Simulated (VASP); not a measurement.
# As3Se2 (P4/mbm) in VASP: a series of runs

The runs below take As3Se2 through single point, with PBE.

All numbers are computed with VASP 6.6.1; they aren't measurements. Logs are shortened: lines on timing, memory, paths and dates and some standing lists are left out, and cuts for length are marked.

**1. The cell of the first run**

Symmetry: P4/mbm, No. 127, tetragonal system. The conventional cell has a = 7.767 Å, b = 7.767 Å, c = 3.584 Å, α = 90.00°, β = 90.00°, γ = 90.00°. As (site symmetry m2m) has 6 Se at 2.52 to 3.18 Å and 7 As at 3.40 to 3.67 Å within 3.7 Å. Within 3.8 Å of As (site symmetry 4/m) lie 4 Se at 2.88 Å and 10 As at 3.40 to 3.58 Å. Se (site symmetry m2m) has 8 As at 2.52 to 3.18 Å within 3.3 Å.

**2. Single point, PBE**

Contents of INCAR:

```
PREC = Accurate
ENCUT = 500
EDIFF = 1E-6
ISMEAR = 0
SIGMA = 0.2
LREAL = F
LASPH = T
NELM = 120
ALGO = Normal
ISIF = 2
LWAVE = F
LCHARG = T
GGA = PE
LELF = T
LVHAR = T
NBANDS = 38
GGA_COMPAT = F
```

Contents of KPOINTS:

```
regular mesh
0
Gamma
  2 2 4
```

Contents of POSCAR:

```
As3Se2
1.0
    7.7667413438      0.0000000000      0.0000000000
    0.0000000000      7.7667413438      0.0000000000
    0.0000000000      0.0000000000      3.5835325997
As Se
6 4
Direct
    0.1669610271      0.6669610271      0.5000000000
    0.8330389729      0.3330389729      0.5000000000
    0.6669610271      0.8330389729      0.5000000000
    0.3330389729      0.1669610271      0.5000000000
    0.0000000000      0.0000000000      0.0000000000
    0.5000000000      0.5000000000      0.0000000000
    0.3279955528      0.8279955528      0.0000000000
    0.6720044472      0.1720044472      0.0000000000
    0.1720044472      0.3279955528      0.0000000000
    0.8279955528      0.6720044472      0.0000000000
```

Potentials or basis: VASP PAW PBE potentials, release 64 (As, Se).

Launch:

```sh
cat potpaw_PBE.64/As/POTCAR potpaw_PBE.64/Se/POTCAR > POTCAR
mpirun -np 1 vasp_std > vasp.out
```

OUTCAR:

```text
PREC = Accurate
   ENCUT = 500
   EDIFF = 1E-6
   ISMEAR = 0
   LREAL = F
   LASPH = T
   NELM = 120
   ISIF = 2
   GGA = PE

 ion  position               nearest neighbor table
   1  0.167  0.667  0.500-   7 2.52   7 2.52
   2  0.833  0.333  0.500-   8 2.52   8 2.52
   3  0.667  0.833  0.500-  10 2.52  10 2.52
   4  0.333  0.167  0.500-   9 2.52   9 2.52
   5  0.000  0.000  0.000-
   6  0.500  0.500  0.000-
   7  0.328  0.828  0.000-   1 2.52   1 2.52
   8  0.672  0.172  0.000-   2 2.52   2 2.52
   9  0.172  0.328  0.000-   4 2.52   4 2.52
  10  0.828  0.672  0.000-   3 2.52   3 2.52

  LATTYP: Found a simple tetragonal cell.
 ALAT       =     7.7667413438
 C/A-ratio  =     0.4613946108

  Lattice vectors:

 A1 = (   7.7667413438,   0.0000000000,   0.0000000000)
 A2 = (   0.0000000000,   7.7667413438,   0.0000000000)
 A3 = (   0.0000000000,   0.0000000000,   3.5835325997)

Analysis of symmetry for initial positions (statically):
=====================================================================
 Subroutine PRICEL returns:
 Original cell was already a primitive cell.

 Routine SETGRP: Setting up the symmetry group for a
 simple tetragonal supercell.

 Subroutine GETGRP returns: Found 16 space group operations
 (whereof  8 operations were pure point group operations)
 out of a pool of 16 trial point group operations.

The static configuration has the point symmetry C_4h.
 The point group associated with its full space group is D_4h.

Analysis of symmetry for dynamics (positions and initial velocities):
=====================================================================
 Subroutine PRICEL returns:
 Original cell was already a primitive cell.

 Routine SETGRP: Setting up the symmetry group for a
 simple tetragonal supercell.

 Subroutine GETGRP returns: Found 16 space group operations
 (whereof  8 operations were pure point group operations)
 out of a pool of 16 trial point group operations.

The dynamic configuration has the point symmetry C_4h.
 The point group associated with its full space group is D_4h.

 Subroutine INISYM returns: Found 16 space group operations
 (whereof  8 operations are pure point group operations),
 and found     1 'primitive' translations

----------------------------------------------------------------------------------------

                                     Primitive cell

  volume of cell :     216.1668

  direct lattice vectors                    reciprocal lattice vectors
     7.766741344  0.000000000  0.000000000     0.128754127  0.000000000  0.000000000
     0.000000000  7.766741344  0.000000000     0.000000000  0.128754127  0.000000000
     0.000000000  0.000000000  3.583532600     0.000000000  0.000000000  0.279054249

  length of vectors
     7.766741344  7.766741344  3.583532600     0.128754127  0.128754127  0.279054249

  position of ions in fractional coordinates (direct lattice)
     0.166961027  0.666961027  0.500000000
     0.833038973  0.333038973  0.500000000
     0.666961027  0.833038973  0.500000000
     0.333038973  0.166961027  0.500000000
     0.000000000  0.000000000  0.000000000
     0.500000000  0.500000000  0.000000000
     0.327995553  0.827995553  0.000000000
     0.672004447  0.172004447  0.000000000
     0.172004447  0.327995553  0.000000000
     0.827995553  0.672004447  0.000000000

  ion indices of the primitive-cell ions
   primitive index   ion index
                 1           1
                 2           2
                 3           3
                 4           4
                 5           5
                 6           6
                 7           7
                 8           8
                 9           9
                10          10

----------------------------------------------------------------------------------------

 KPOINTS: regular mesh

Automatic generation of k-mesh.
 Grid dimensions read from file:
 generate k-points for:    2    2    4

 Generating k-lattice:

  Cartesian coordinates                     Fractional coordinates (reciprocal lattice)
     0.064377063  0.000000000  0.000000000     0.500000000  0.000000000  0.000000000
     0.000000000  0.064377063  0.000000000     0.000000000  0.500000000  0.000000000
     0.000000000  0.000000000  0.069763562     0.000000000  0.000000000  0.250000000

  Length of vectors
     0.064377063  0.064377063  0.069763562

  Shift w.r.t. Gamma in fractional coordinates (k-lattice)
     0.000000000  0.000000000  0.000000000

 Subroutine IBZKPT returns following result:
 ===========================================

 Found      9 irreducible k-points:

 Following reciprocal coordinates:
            Coordinates               Weight
  0.000000  0.000000  0.000000      1.000000
  0.500000  0.000000  0.000000      2.000000
  0.500000  0.500000  0.000000      1.000000
  0.000000  0.000000  0.250000      2.000000
  0.500000  0.000000  0.250000      4.000000
  0.500000  0.500000  0.250000      2.000000
  0.000000  0.000000  0.500000      1.000000
  0.500000  0.000000  0.500000      2.000000
  0.500000  0.500000  0.500000      1.000000
   k-points           NKPTS =      9   k-points in BZ     NKDIM =      9   number of bands    NBANDS=     38
   number of dos      NEDOS =    301   number of ions     NIONS =     10
   total plane-waves  NPLWV = 100800
   dimension x,y,z NGX =    60 NGY =   60 NGZ =   28
   dimension x,y,z NGXF=   120 NGYF=  120 NGZF=   56
   ions per type =               6   4
   NGX,Y,Z   is equivalent  to a cutoff of  12.84, 12.84, 12.99 a.u.
   NGXF,Y,Z  is equivalent  to a cutoff of  25.69, 25.69, 25.98 a.u.
 SYSTEM =  unknown system
   PREC   = accura    normal or accurate (medium, high low for compatibility)
   ISTART =      0    job   : 0-new  1-cont  2-samecut
   ICHARG =      2    charge: 1-file 2-atom 10-const
   ISPIN  =      1    spin polarized calculation?
   LNONCOLLINEAR =      F non collinear calculations
   LSORBIT =      F    spin-orbit coupling
   LASPH  =      T    aspherical Exc in radial PAW
   ENCUT  =  500.0 eV  36.75 Ry    6.06 a.u.  14.16 14.16  6.53*2*pi/ulx,y,z
   NELM   =    120;   NELMIN=  2; NELMDL= -5     # of ELM steps
   EDIFF  = 0.1E-05   stopping-criterion for ELM
   LREAL  =      F    real-space projection
   EDIFFG = 0.1E-04   stopping-criterion for IOM
   NSW    =      0    number of steps for IOM
   IBRION =     -1    ionic relax: 0-MD 1-quasi-New 2-CG
   NFREE  =      0    steps in history (QN), initial steepest desc. (CG)
   ISIF   =      2    stress and relaxation
   ISYM   =      2    0-nonsym 1-usesym 2-fastsym
   POTIM  = 0.5000    time-step for ionic-motion
   TEBEG  =    0.0;   TEEND  =   0.0 temperature during run
   PSTRESS=    0.0 pullay stress
   NELECT =      54.0000    total number of electrons
   NUPDOWN=      -1.0000    fix difference up-down
   EMIN   =  10.00;   EMAX   =-10.00  energy-range for DOS
   EFERMI =   0.00;   METHOD = LEGACY
   ISMEAR =     0;   SIGMA  =   0.20  broadening in eV -4-tet -1-fermi 0-gaus
   EFERMI_NEDOS =   21; number of points for ismear=-14 and -15
   IALGO  =     38    algorithm
   IMIX   =      4    mixing-type and parameters
     AMIX     =   0.40;   BMIX     =  1.00
     AMIX_MAG =   1.60;   BMIX_MAG =  1.00
  volume/ion in A,a.u.               =      21.62       145.88
  Fermi-wavevector in a.u.,A,eV,Ry     =   1.031042  1.948387 14.463644  1.063048
  Thomas-Fermi vector in A             =   2.165170
   LORBIT       =      0    0 simple, 1 ext, 2 COOP (PROOUT), +10 PAW based schemes
   GGA     = PE    functional components
   LHFCALC =     F    Hartree Fock is set to
   AEXX    =    0.0000 exact exchange contribution
   IVDW    =     0    specifies the selected vdW correction
   LEPSILON=     F    determine dielectric tensor
   LRPA    =     F    only Hartree local field effects (RPA)
 non-spin polarized calculation
 Gauss-broadening in eV      SIGMA  =   0.20
  energy-cutoff  :      500.00
  volume of cell :      216.17
 maximum number of plane-waves:      5532
 NGX is ok and might be reduce to    60

 number of electron      53.9999992 magnetization

 Free energy of the ion-electron system (eV)
  ---------------------------------------------------
  ext. energy  EPLUGINS =         0.00000000
  ---------------------------------------------------
  free energy    TOTEN  =       -38.48600412 eV

  energy without entropy =      -38.40572144  energy(sigma->0) =      -38.44586278

 E-fermi :   5.3786     XC(G=0): -10.1400

 val. band max:        5.2910498615   @ k =   0.0000   0.0000   0.2500
 cond. band min:       5.4861464530   @ k =   0.5000   0.0000   0.5000
 fundamental gap:      0.1950965915
 Fermi energy:         5.3785761863

 k-point     1 :       0.0000    0.0000    0.0000
  band No.  band energies     occupation
      1     -10.6139      2.00000
      2      -9.6961      2.00000
      3      -9.6961      2.00000
      4      -9.1592      2.00000
      5      -6.2353      2.00000
      6      -6.2147      2.00000
[... 30 lines left out ...]
     37       7.3729      0.00000
     38       8.6831      0.00000

 k-point     2 :       0.5000    0.0000    0.0000
  band No.  band energies     occupation
      1     -10.2381      2.00000
      2     -10.2381      2.00000
      3      -9.4409      2.00000
      4      -9.4409      2.00000
      5      -5.8602      2.00000
      6      -5.8602      2.00000
[... 30 lines left out ...]
     37       7.9392      0.00000
     38       7.9392      0.00000

 k-point     3 :       0.5000    0.5000    0.0000
  band No.  band energies     occupation
      1      -9.9203      2.00000
      2      -9.9203      2.00000
      3      -9.8745      2.00000
      4      -9.8745      2.00000
      5      -5.4561      2.00000
      6      -5.4561      2.00000
[... 30 lines left out ...]
     37       7.5812      0.00000
     38       7.5812      0.00000

 k-point     4 :       0.0000    0.0000    0.2500
  band No.  band energies     occupation
      1     -10.0749      2.00000
      2      -9.2079      2.00000
      3      -9.2079      2.00000
      4      -8.7579      2.00000
      5      -5.8724      2.00000
      6      -5.7782      2.00000
[... 30 lines left out ...]
     37       8.4730      0.00000
     38       8.4731      0.00000

 k-point     5 :       0.5000    0.0000    0.2500
  band No.  band energies     occupation
      1      -9.7166      2.00000
      2      -9.7166      2.00000
      3      -8.9874      2.00000
      4      -8.9874      2.00000
      5      -5.5387      2.00000
      6      -5.5387      2.00000
[... 30 lines left out ...]
     37       8.5339      0.00000
     38       8.5339      0.00000

 k-point     6 :       0.5000    0.5000    0.2500
  band No.  band energies     occupation
      1      -9.4143      2.00000
      2      -9.4143      2.00000
      3      -9.3858      2.00000
      4      -9.3858      2.00000
      5      -5.1689      2.00000
      6      -5.1689      2.00000
[... 30 lines left out ...]
     37       8.3795      0.00000
     38       8.3795      0.00000

 k-point     7 :       0.0000    0.0000    0.5000
  band No.  band energies     occupation
      1      -9.1926      2.00000
      2      -8.4753      2.00000
      3      -8.4753      2.00000
      4      -8.2344      2.00000
      5      -6.3901      2.00000
      6      -5.5842      2.00000
[... 30 lines left out ...]
     37       9.0705      0.00000
     38       9.0756      0.00000

 k-point     8 :       0.5000    0.0000    0.5000
  band No.  band energies     occupation
      1      -8.8878      2.00000
      2      -8.8878      2.00000
      3      -8.3471      2.00000
      4      -8.3471      2.00000
      5      -6.0608      2.00000
      6      -6.0608      2.00000
[... 30 lines left out ...]
     37       8.7715      0.00000
     38       8.7724      0.00000

 k-point     9 :       0.5000    0.5000    0.5000
  band No.  band energies     occupation
      1      -8.6541      2.00000
      2      -8.6541      2.00000
      3      -8.6296      2.00000
      4      -8.6296      2.00000
      5      -5.8704      2.00000
      6      -5.8704      2.00000
[... 30 lines left out ...]
     37       8.2640      0.00000
     38       8.2640      0.00000

------------------------ aborting loop because EDIFF is reached ----------------------------------------

  FORCE on cell =-STRESS in cart. coord.  units (eV):
  Direction    XX          YY          ZZ          XY          YZ          ZX
  --------------------------------------------------------------------------------------
  -------------------------------------------------------------------------------------
  Total        0.6271196      0.6271196      0.0718389      0.0000000      0.0000000      0.0000000
  in kB        4.6480621      4.6480621      0.5324528      0.0000000      0.0000000      0.0000000
  external PRESSURE =       3.2761923 kB  Pullay stress =       0.0000000 kB

 VOLUME and BASIS-vectors are now :
 -----------------------------------------------------------------------------
  energy-cutoff  :      500.00
  volume of cell :      216.17
      direct lattice vectors                 reciprocal lattice vectors
     7.766741344  0.000000000  0.000000000     0.128754127  0.000000000  0.000000000
     0.000000000  7.766741344  0.000000000     0.000000000  0.128754127  0.000000000
     0.000000000  0.000000000  3.583532600     0.000000000  0.000000000  0.279054249

 POSITION                                       TOTAL-FORCE (eV/Angst)
 -----------------------------------------------------------------------------------
      1.29674      5.18011      1.79177         0.030321      0.030321      0.000000
      6.47000      2.58663      1.79177        -0.030321     -0.030321     -0.000000
      5.18011      6.47000      1.79177         0.030321     -0.030321     -0.000000
      2.58663      1.29674      1.79177        -0.030321      0.030321      0.000000
      0.00000      0.00000      0.00000         0.000000      0.000000      0.000000
      3.88337      3.88337      0.00000         0.000000      0.000000      0.000000
      2.54746      6.43083      0.00000        -0.032205     -0.032205      0.000000
      5.21928      1.33591      0.00000         0.032205      0.032205      0.000000
      1.33591      2.54746      0.00000         0.032205     -0.032205      0.000000
      6.43083      5.21928      0.00000        -0.032205      0.032205     -0.000000
 -----------------------------------------------------------------------------------
    total drift:                                0.000000     -0.000000      0.000000

  FREE ENERGIE OF THE ION-ELECTRON SYSTEM (eV)
  ---------------------------------------------------
  free  energy   TOTEN  =       -38.4860041188 eV

  energy  without entropy=      -38.4057214372  energy(sigma->0) =      -38.44586278
```

It took 2.2 min on 1 thread of Intel Xeon 8481C, shared host; peak memory 0.31 GiB.

Results:

* Free energy: -38.4860 eV
* Pressure: 0.3 GPa
* Largest force: 0.046 eV/Å
* Band gap on the k mesh: zero (bands 27 and 28 overlap by 1.44 eV)

Forces on the atoms (eV/Å):
```
As   0.030  0.030  0.000
As  -0.030 -0.030  0.000
As   0.030 -0.030  0.000
As  -0.030  0.030  0.000
As   0.000  0.000  0.000
As   0.000  0.000  0.000
Se  -0.032 -0.032  0.000
Se   0.032  0.032  0.000
Se   0.032 -0.032  0.000
Se  -0.032  0.032  0.000
```

Levels at points of the mesh, in eV from the Fermi level:
```
           k point  band 25  band 26  band 27  band 28  band 29  band 30  band 31  band 32
(0.00, 0.00, 0.00)    -1.25    -0.73     0.33     0.50     0.50     0.62     1.44     1.54
(0.50, 0.00, 0.00)     0.70     0.70     0.73     0.73     0.85     0.85     1.16     1.16
(0.50, 0.50, 0.00)    -0.71    -0.71     0.83     0.83     1.11     1.11     1.59     1.59
(0.00, 0.00, 0.50)    -0.85    -0.75    -0.75    -0.62    -0.53    -0.53    -0.12     1.05
(0.50, 0.00, 0.50)    -0.91    -0.91    -0.18    -0.18     0.11     0.11     1.26     1.26
(0.50, 0.50, 0.50)    -1.62    -1.62    -0.55    -0.55     0.23     0.23     1.86     1.86
```

Caveat: the k points lie up to 0.44 Å⁻¹ apart, too coarse for converged energies and pressures of a metal.

(Continued in part 2 of 2.)

The gap in the log of VASP goes by the Fermi energy; the results here count the filled bands.